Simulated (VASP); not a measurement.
# Si8BO16 (a cell with a defect) in VASP: further runs

Runs on Si8BO16 (a cell with a defect). Level: PBE. Tasks: single point.

Everything below comes from runs of VASP 6.6.1. Logs are shortened: lines on timing, memory, paths and dates and some standing lists are left out, and cuts for length are marked.

## Step 1: The cell of the first run

The cell holds a defect, 25 atoms: a = 8.726 Å, b = 8.726 Å, c = 7.186 Å, α = 65.69°, β = 65.69°, γ = 48.63°.

## Step 2: Single point, PBE

The input, INCAR:

```
PREC = Accurate
ENCUT = 520
EDIFF = 1E-6
ISMEAR = -1
SIGMA = 0.01
LREAL = False
LASPH = True
NELM = 120
ALGO = Normal
ISIF = 2
LWAVE = False
LCHARG = False
GGA = PE
NBANDS = 84
NELECT = 128.0
GGA_COMPAT = False
```

The input, KPOINTS:

```
Automatic mesh
0
Gamma
  1 1 1
  0.25 0.25 0.25
```

The input, POSCAR:

```
Si8BO16
1.0
    0.0000000000      5.0813926894      7.0944098913
    5.0813926894      0.0000000000      7.0944098913
    5.0813926894      5.0813926894      0.0000000000
Si O B
8 16 1
Direct
    0.2512625066      0.2792792271      0.4353826124
    0.6207469442      0.7754591167      0.9688613081
    0.1313037717      0.6699515389      0.0804100026
    0.5542630460      0.1762332206      0.6392973598
    0.4015704016      0.8423425141      0.4172022840
    0.9334349634      0.3282714978      0.8790525504
   -0.0043518589      0.0018292493      0.2963955025
    0.5455590567      0.4745144489      0.7865865041
    0.1236573231      0.2769783525      0.6793404883
    0.5043791625      0.7560020019      0.2024768937
    0.4906695414      0.3573764716      0.7249401922
    1.0109450344      0.8486679353      0.2141668199
    0.4563533624      0.2503637168      0.4465511133
    1.0092897311      0.7990585689      0.8654638929
    0.1636202916      0.8747233474      0.4761920958
    0.7736609666      0.3085320260      0.8469869013
   -0.0074662704      0.1888727883      0.1168614633
    0.5331387052      0.6652879170      0.5921091633
    0.3377058358      0.0695981760      0.3734194379
    0.8146303555      0.5743660657      0.8824398704
    0.3694857341      0.5927059712      0.9789793313
    0.8298845976      0.0283949708      0.5503537746
    0.1267001399      0.4781631170      0.2518280756
    0.5356776623      0.9998884317      0.8300501644
    0.0043094710     -0.1112370567      0.6656740854
```

Potentials or basis: VASP PAW PBE potentials, release 64 (Si, O, B).

Command:

```bash
$ cat potpaw_PBE.64/Si/POTCAR potpaw_PBE.64/O/POTCAR potpaw_PBE.64/B/POTCAR > POTCAR
$ mpirun -np 1 vasp_std > vasp.out
```

OUTCAR:

```text
PREC = Accurate
   ENCUT = 520
   EDIFF = 1E-6
   ISMEAR = -1
   LREAL = False
   LASPH = True
   NELM = 120
   ISIF = 2
   GGA = PE
   NELECT = 128.0

 ion  position               nearest neighbor table
   1  0.251  0.279  0.435-  19 1.64   9 1.65  23 1.65  13 1.67   4 2.98   3 3.09
   2  0.621  0.775  0.969-  20 1.56  24 1.57  10 1.57   5 3.06   6 3.10   4 3.13
   3  0.131  0.670  0.080-  21 1.62  23 1.63  12 1.64  14 1.77   8 2.99   1 3.09   7 3.14
   4  0.554  0.176  0.639-  11 1.60  13 1.60  24 1.64  22 1.78   1 2.98   2 3.13   8 3.14
   5  0.402  0.842  0.417-  19 1.58  18 1.59  10 1.64  15 1.78   8 3.05   2 3.06
   6  0.933  0.328  0.879-   9 1.61  16 1.63  20 1.66  17 1.69   8 3.00   2 3.10   7 3.11
   7  0.996  0.002  0.296-  12 1.58  17 1.60  22 1.79  15 1.81  25 2.44   6 3.11   3 3.14
   8  0.546  0.475  0.787-  16 1.62  11 1.63  21 1.63  18 1.65   3 2.99   6 3.00   5 3.05   4 3.14

   9  0.124  0.277  0.679-   6 1.61   1 1.65
  10  0.504  0.756  0.202-   2 1.57   5 1.64
  11  0.491  0.357  0.725-   4 1.60   8 1.63
  12  0.011  0.849  0.214-   7 1.58   3 1.64
  13  0.456  0.250  0.447-   4 1.60   1 1.67
  14  0.009  0.799  0.865-  25 1.33   3 1.77
  15  0.164  0.875  0.476-  25 1.47   5 1.78   7 1.81
  16  0.774  0.309  0.847-   8 1.62   6 1.63
  17  0.993  0.189  0.117-   7 1.60   6 1.69
  18  0.533  0.665  0.592-   5 1.59   8 1.65
  19  0.338  0.070  0.373-   5 1.58   1 1.64
  20  0.815  0.574  0.882-   2 1.56   6 1.66
  21  0.369  0.593  0.979-   3 1.62   8 1.63
  22  0.830  0.028  0.550-  25 1.50   4 1.78   7 1.79
  23  0.127  0.478  0.252-   3 1.63   1 1.65
  24  0.536  1.000  0.830-   2 1.57   4 1.64
  25  0.004  0.889  0.666-  14 1.33  15 1.47  22 1.50   7 2.44

  LATTYP: Found a body centered tetragonal cell.
 ALAT       =     7.1861744571
 C/A-ratio  =     1.9744608021

  Lattice vectors:

 A1 = (  -5.0813926894,   0.0000000000,   7.0944098913)
 A2 = (   5.0813926894,   0.0000000000,   7.0944098913)
 A3 = (   0.0000000000,   5.0813926894,  -7.0944098913)

Analysis of symmetry for initial positions (statically):
=====================================================================
 Subroutine PRICEL returns:
 Original cell was already a primitive cell.

 Routine SETGRP: Setting up the symmetry group for a
 body centered tetragonal supercell.

 Subroutine GETGRP returns: Found  1 space group operations
 (whereof  1 operations were pure point group operations)
 out of a pool of 16 trial point group operations.

The static configuration has the point symmetry C_1 .

Analysis of symmetry for dynamics (positions and initial velocities):
=====================================================================
 Subroutine PRICEL returns:
 Original cell was already a primitive cell.

 Routine SETGRP: Setting up the symmetry group for a
 body centered tetragonal supercell.

 Subroutine GETGRP returns: Found  1 space group operations
 (whereof  1 operations were pure point group operations)
 out of a pool of 16 trial point group operations.

The dynamic configuration has the point symmetry C_1 .

 Subroutine INISYM returns: Found  1 space group operations
 (whereof  1 operations are pure point group operations),
 and found     1 'primitive' translations

----------------------------------------------------------------------------------------

                                     Primitive cell

  volume of cell :     366.3632

  direct lattice vectors                    reciprocal lattice vectors
     0.000000000  5.081392689  7.094409891    -0.098398221  0.098398221  0.070478025
     5.081392689  0.000000000  7.094409891     0.098398221 -0.098398221  0.070478025
     5.081392689  5.081392689  0.000000000     0.098398221  0.098398221 -0.070478025

  length of vectors
     8.726465686  8.726465686  7.186174457     0.155985806  0.155985806  0.155985806

  position of ions in fractional coordinates (direct lattice)
     0.251262507  0.279279227  0.435382612
     0.620746944  0.775459117  0.968861308
     0.131303772  0.669951539  0.080410003
     0.554263046  0.176233221  0.639297360
     0.401570402  0.842342514  0.417202284
     0.933434963  0.328271498  0.879052550
[... 17 lines left out ...]
     0.535677662  0.999888432  0.830050164
     0.004309471  0.888762943  0.665674085

  ion indices of the primitive-cell ions
   primitive index   ion index
                 1           1
                 2           2
                 3           3
                 4           4
                 5           5
                 6           6
[... 17 lines left out ...]
                24          24
                25          25

----------------------------------------------------------------------------------------

 KPOINTS: Automatic mesh

Automatic generation of k-mesh.
 Grid dimensions read from file:
 generate k-points for:    1    1    1

 Generating k-lattice:

  Cartesian coordinates                     Fractional coordinates (reciprocal lattice)
    -0.098398221  0.098398221  0.070478025     1.000000000  0.000000000  0.000000000
     0.098398221 -0.098398221  0.070478025     0.000000000  1.000000000  0.000000000
     0.098398221  0.098398221 -0.070478025    -0.000000000 -0.000000000  1.000000000

  Length of vectors
     0.155985806  0.155985806  0.155985806

  Shift w.r.t. Gamma in fractional coordinates (k-lattice)
     0.250000000  0.250000000  0.250000000

 Subroutine IBZKPT returns following result:
 ===========================================

 Found      4 irreducible k-points:

 Following reciprocal coordinates:
            Coordinates               Weight
  0.250000  0.250000  0.250000      2.000000
  0.250000  0.000000  0.000000      2.000000
  0.000000  0.000000 -0.250000      2.000000
  0.000000  0.250000  0.000000      2.000000
   k-points           NKPTS =      4   k-points in BZ     NKDIM =      4   number of bands    NBANDS=     84
   number of dos      NEDOS =    301   number of ions     NIONS =     25
   total plane-waves  NPLWV = 264600
   dimension x,y,z NGX =    70 NGY =   70 NGZ =   54
   dimension x,y,z NGXF=   140 NGYF=  140 NGZF=  108
   ions per type =               8  16   1
   NGX,Y,Z   is equivalent  to a cutoff of  13.34, 13.34, 12.49 a.u.
   NGXF,Y,Z  is equivalent  to a cutoff of  26.67, 26.67, 24.98 a.u.
 SYSTEM =  unknown system
   PREC   = accura    normal or accurate (medium, high low for compatibility)
   ISTART =      0    job   : 0-new  1-cont  2-samecut
   ICHARG =      2    charge: 1-file 2-atom 10-const
   ISPIN  =      1    spin polarized calculation?
   LNONCOLLINEAR =      F non collinear calculations
   LSORBIT =      F    spin-orbit coupling
   LASPH  =      T    aspherical Exc in radial PAW
   ENCUT  =  520.0 eV  38.22 Ry    6.18 a.u.  16.23 16.23 13.36*2*pi/ulx,y,z
   NELM   =    120;   NELMIN=  2; NELMDL= -5     # of ELM steps
   EDIFF  = 0.1E-05   stopping-criterion for ELM
   LREAL  =      F    real-space projection
   EDIFFG = 0.1E-04   stopping-criterion for IOM
   NSW    =      0    number of steps for IOM
   IBRION =     -1    ionic relax: 0-MD 1-quasi-New 2-CG
   NFREE  =      0    steps in history (QN), initial steepest desc. (CG)
   ISIF   =      2    stress and relaxation
   ISYM   =      2    0-nonsym 1-usesym 2-fastsym
   POTIM  = 0.5000    time-step for ionic-motion
   TEBEG  =    0.0;   TEEND  =   0.0 temperature during run
   PSTRESS=    0.0 pullay stress
   NELECT =     128.0000    total number of electrons
   NUPDOWN=      -1.0000    fix difference up-down
   EMIN   =  10.00;   EMAX   =-10.00  energy-range for DOS
   EFERMI =   0.00;   METHOD = LEGACY
   ISMEAR =    -1;   SIGMA  =   0.01  broadening in eV -4-tet -1-fermi 0-gaus
   EFERMI_NEDOS =   21; number of points for ismear=-14 and -15
   IALGO  =     38    algorithm
   IMIX   =      4    mixing-type and parameters
     AMIX     =   0.40;   BMIX     =  1.00
     AMIX_MAG =   1.60;   BMIX_MAG =  1.00
  volume/ion in A,a.u.               =      14.65        98.89
  Fermi-wavevector in a.u.,A,eV,Ry     =   1.153031  2.178912 18.088672  1.329480
  Thomas-Fermi vector in A             =   2.289678
   LORBIT       =      0    0 simple, 1 ext, 2 COOP (PROOUT), +10 PAW based schemes
   GGA     = PE    functional components
   LHFCALC =     F    Hartree Fock is set to
   AEXX    =    0.0000 exact exchange contribution
   IVDW    =     0    specifies the selected vdW correction
   LEPSILON=     F    determine dielectric tensor
   LRPA    =     F    only Hartree local field effects (RPA)
 non-spin polarized calculation
  energy-cutoff  :      520.00
  volume of cell :      366.36
 maximum number of plane-waves:      9873
 NGX is ok and might be reduce to    70

 number of electron     127.9999991 magnetization

 Free energy of the ion-electron system (eV)
  ---------------------------------------------------
  ext. energy  EPLUGINS =         0.00000000
  ---------------------------------------------------
  free energy    TOTEN  =      -200.50275057 eV

  energy without entropy =     -200.50275057  energy(sigma->0) =     -200.50275057

 E-fermi :   0.2876     XC(G=0):  -8.1576

 val. band max:       -0.0230955983   @ k =   0.2500   0.2500   0.2500
 cond. band min:       4.5278341996   @ k =   0.0000   0.2500   0.0000
 fundamental gap:      4.5509297980
 Fermi energy:         0.2875578696

 k-point     1 :       0.2500    0.2500    0.2500
  band No.  band energies     occupation
      1     -21.1756      2.00000
      2     -19.4533      2.00000
      3     -19.3405      2.00000
      4     -18.9741      2.00000
      5     -18.7214      2.00000
      6     -18.5175      2.00000
[... 68 lines left out ...]
     75       8.6682      0.00000
     76       8.9113      0.00000

 k-point     2 :       0.2500    0.0000    0.0000
  band No.  band energies     occupation
      1     -21.1745      2.00000
      2     -19.5782      2.00000
      3     -19.1795      2.00000
      4     -18.9197      2.00000
      5     -18.7242      2.00000
      6     -18.5659      2.00000
[... 68 lines left out ...]
     75       8.7200      0.00000
     76       8.8786      0.00000

 k-point     3 :       0.0000    0.0000   -0.2500
  band No.  band energies     occupation
      1     -21.1743      2.00000
      2     -19.5476      2.00000
      3     -19.2201      2.00000
      4     -18.9488      2.00000
      5     -18.7185      2.00000
      6     -18.6059      2.00000
[... 68 lines left out ...]
     75       8.7077      0.00000
     76       8.8935      0.00000

 k-point     4 :       0.0000    0.2500    0.0000
  band No.  band energies     occupation
      1     -21.1765      2.00000
      2     -19.4616      2.00000
      3     -19.3420      2.00000
      4     -18.9298      2.00000
      5     -18.7223      2.00000
      6     -18.5293      2.00000
[... 68 lines left out ...]
     75       8.7031      0.00000
     76       8.9072      0.00000
 [bands above 76 left out]

------------------------ aborting loop because EDIFF is reached ----------------------------------------

  FORCE on cell =-STRESS in cart. coord.  units (eV):
  Direction    XX          YY          ZZ          XY          YZ          ZX
  --------------------------------------------------------------------------------------
  -------------------------------------------------------------------------------------
  Total      -23.7735957    -38.3166311    -24.6660517     -5.6066499      5.9321848      1.1390606
  in kB     -103.9665581   -167.5660802   -107.8694415    -24.5189704     25.9425980      4.9813337
  external PRESSURE =    -126.4673599 kB  Pullay stress =       0.0000000 kB

 VOLUME and BASIS-vectors are now :
 -----------------------------------------------------------------------------
  energy-cutoff  :      520.00
  volume of cell :      366.36
      direct lattice vectors                 reciprocal lattice vectors
     0.000000000  5.081392689  7.094409891    -0.098398221  0.098398221  0.070478025
     5.081392689  0.000000000  7.094409891     0.098398221 -0.098398221  0.070478025
     5.081392689  5.081392689  0.000000000     0.098398221  0.098398221 -0.070478025

 POSITION                                       TOTAL-FORCE (eV/Angst)
 -----------------------------------------------------------------------------------
      3.63148      3.48911      3.76388        -0.046540     -0.018632      0.000914
      8.86358      8.07742      9.90526         0.036816      0.015513      0.004182
      3.81288      1.07580      5.68443         0.067348     -0.094368     -0.017420
      4.14403      6.06495      5.18244        -0.004066      0.020000      0.003655
      6.40024      4.16051      8.82483        -0.033474     -0.017872     -0.027190
      6.13489      9.20996      8.95106         0.014574      0.047210      0.015499
[... 17 lines left out ...]
      9.29864      6.93980     10.89394        -0.014810     -0.003864      0.022194
      7.89870      3.40445      6.33582         0.075324      0.075384     -0.030533
 -----------------------------------------------------------------------------------
    total drift:                               -0.000213     -0.001287     -0.000147

  FREE ENERGIE OF THE ION-ELECTRON SYSTEM (eV)
  ---------------------------------------------------
  free  energy   TOTEN  =      -200.5027505710 eV

  energy  without entropy=     -200.5027505710  energy(sigma->0) =     -200.50275057
```

Run time: 4.4 min. Hardware: 1 thread of Intel Xeon 8481C, shared host; peak memory 0.6 GiB.

What came out:

| Property | Result |
| --- | --- |
| Free energy | -200.5028 eV |
| Largest force | 0.117 eV/Å |

Forces on the atoms (eV/Å):
```
Si  -0.047 -0.019  0.001
Si   0.037  0.016  0.004
Si   0.067 -0.094 -0.017
Si  -0.004  0.020  0.004
Si  -0.033 -0.018 -0.027
Si   0.015  0.047  0.015
Si   0.012  0.034 -0.037
Si  -0.018 -0.028  0.000
O   -0.011 -0.009  0.017
O    0.034 -0.016  0.006
O    0.011  0.009  0.027
O   -0.035 -0.001  0.003
O    0.001 -0.026 -0.007
O   -0.020  0.080 -0.036
O   -0.033 -0.031  0.048
O    0.005  0.012 -0.009
O   -0.011 -0.044  0.039
O    0.003  0.034 -0.033
O    0.026 -0.004  0.009
O   -0.043  0.008 -0.022
O   -0.028  0.003  0.017
O    0.005 -0.065  0.012
O    0.007  0.021 -0.005
O   -0.015 -0.004  0.022
B    0.075  0.075 -0.031
```

Caveat: the cell carries a net charge on a neutralising background, which shifts energy and pressure; the cell is charged against a uniform background, so pressure and absolute levels hang on convention.

## Step 3: Single point, PBE

Changes to INCAR since step 2:

```diff
@@ -13,4 +13,4 @@
 GGA = PE
+NELECT = 130.0
 NBANDS = 84
-NELECT = 128.0
 GGA_COMPAT = False
```

The input, KPOINTS:

```
Automatic mesh
0
Gamma
  1 1 1
```

The input, POSCAR:

```
Si8BO16
1.0
    0.0000000000      5.0813926894      7.0944098913
    5.0813926894      0.0000000000      7.0944098913
    5.0813926894      5.0813926894      0.0000000000
Si O B
8 16 1
Direct
    0.2626907818      0.2485663742      0.4788135086
    0.7372829843      0.7491529952      0.9867447714
    0.1027160729      0.6444054946      0.1304736843
    0.5940779480      0.1521046424      0.6442395414
    0.4019503061      0.8569408486      0.3855036993
    0.9022674408      0.3606194043      0.8650506298
   -0.0069376875      0.0170104492      0.2515992279
    0.5065762110      0.5044397038      0.7702638867
    0.1258272107      0.2332285681      0.7122906413
    0.5630046453      0.7440744901      0.1918228894
    0.5014462286      0.3789490749      0.6581544293
    1.0030924214      0.8736634970      0.1608752359
    0.4882919585      0.1667161453      0.4953560447
    0.9354996805      0.6666016947      1.0602436527
    0.1809937647      0.8871858689      0.3945310198
    0.7334996753      0.3570529614      0.8292991384
   -0.0567260118      0.2338217804      0.1064972538
    0.4760653027      0.7139880130      0.6028064918
    0.3194791902      0.0932407969      0.3513824982
    0.8131081629      0.5984887828      0.8431025691
    0.3296889615      0.5564285620      0.9800730102
    0.8480170513      0.0403197961      0.5023265036
    0.1349108281      0.4885096665      0.3576739662
    0.6135889773      0.9921831623      0.8634086627
    0.0287669012     -0.0808473664      0.6045635212
```

Potentials or basis: VASP PAW PBE potentials, release 64 (Si, O, B).

Command:

```bash
$ cat potpaw_PBE.64/Si/POTCAR potpaw_PBE.64/O/POTCAR potpaw_PBE.64/B/POTCAR > POTCAR
$ mpirun -np 1 vasp_gam > vasp.out
```

It took 2.1 min on 1 thread of Intel Xeon 8481C, shared host; peak memory 0.56 GiB.

It converged, with:

```
Free energy   : -194.8712 eV
Largest force : 0.173 eV/Å
```

Forces on the atoms (eV/Å):
```
Si  -0.023 -0.002  0.027
Si   0.015  0.028 -0.019
Si   0.016 -0.038  0.006
Si  -0.004 -0.038 -0.015
Si  -0.040 -0.005  0.047
Si  -0.003  0.021  0.004
Si  -0.066 -0.099  0.004
Si   0.003  0.047 -0.009
O    0.002  0.000 -0.011
O    0.015 -0.003  0.016
O    0.009  0.018  0.012
O   -0.051 -0.040  0.005
O    0.006 -0.012 -0.009
O   -0.028 -0.028 -0.001
O    0.092  0.136 -0.055
O   -0.022  0.008 -0.012
O   -0.007 -0.015  0.006
O    0.009 -0.021 -0.048
O    0.016  0.014 -0.001
O    0.008 -0.010  0.011
O   -0.028 -0.020  0.002
O    0.093  0.127 -0.030
O    0.003 -0.005  0.004
O   -0.014  0.005  0.017
B    0.000 -0.067  0.049
```

Levels at points of the mesh, in eV from the Fermi level:
| k point | band 62 | band 63 | band 64 | band 65 | band 66 | band 67 | band 68 | band 69 |
| --- | --- | --- | --- | --- | --- | --- | --- | --- |
| (0.00, 0.00, 0.00) | -3.08 | -2.90 | -2.72 | -0.27 | 2.87 | 3.18 | 4.61 | 5.09 |

Caveat: the k points lie up to 0.98 Å⁻¹ apart, too coarse for converged energies, forces and pressures; the cell carries a net charge on a neutralising background, which shifts energy and pressure; the cell is charged against a uniform background, so pressure and absolute levels hang on convention.

(Continued in part 2 of 2.)
